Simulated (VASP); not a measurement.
Wanted: the native input for a VASP 6.6.1 run.

* Task: single point
* Functional: LDA
* Potentials or basis: VASP PAW LDA potentials, release 64 (Cr_pv, Br)
* Cutoff: 500 eV
* k mesh: 5 × 5 × 5
* Occupations: gaussian, width 0.05 eV
* Spin: collinear spin, ferromagnetic start
* Starting moments: [4.03, 0.03, 0.03] μB
* Hubbard terms: Cr d U = 7.0 eV
* Dipole correction: no
* Further INCAR settings: ALGO = Normal; EDIFF = 1e-06; NBANDS = 24

The structure of CrBr2 lies in POSCAR:

```
CrBr2
1.0
    0.0000000000      3.3075303600      3.3075303600
    3.3075303600      0.0000000000      3.3075303600
    3.3075303600      3.3075303600      0.0000000000
Cr Br
1 2
Direct
    0.0000000000      0.0000000000      0.0000000000
    0.2500000000      0.2500000000      0.2500000000
    0.7500000000      0.7500000000      0.7500000000
```

One way to write it, as run:

INCAR

```
  PREC = Accurate
  ENCUT = 500
  EDIFF = 1E-6
  ISMEAR = 0
  SIGMA = 0.05
  LREAL = F
  LASPH = T
  NELM = 200
  ALGO = Normal
  ISIF = 2
  LWAVE = F
  LCHARG = F
  ISPIN = 2
  MAGMOM = 4.03 0.03 0.03
  LORBIT = 11
  LMAXMIX = 4
  LDAU = T
  LDAUTYPE = 2
  LDAUL = 2 -1
  LDAUU = 7 0
  LDAUJ = 0 0
  LDAUPRINT = 1
  GGA = CA
  NBANDS = 24
  GGA_COMPAT = F
```

KPOINTS

```
regular mesh
0
Gamma
  5 5 5
```

Potentials or basis: VASP PAW LDA potentials, release 64 (Cr_pv, Br).

Command:

```sh
$ cat potpaw_LDA.64/Cr_pv/POTCAR potpaw_LDA.64/Br/POTCAR > POTCAR
$ mpirun -np 1 vasp_std > vasp.out
```

Results of the run:

| Quantity | Value |
| --- | --- |
| Pressure | -0.4 GPa |
| Band gap on the k mesh | zero (filled and empty bands overlap) |
| Net moment | 4.00 μB per cell |
| Site moments | Cr +4.16; Br -0.20 μB |
| Valence electrons inside the program's atomic spheres | Cr 10.49; Br 4.85 |

Caveat: an empty level that is flat over the whole mesh can mark a ghost state of the potentials, or a narrow d or f band.

It took 61 s on 1 thread of Intel Xeon 8481C, with other jobs on the host, peak memory 0.19 GiB.
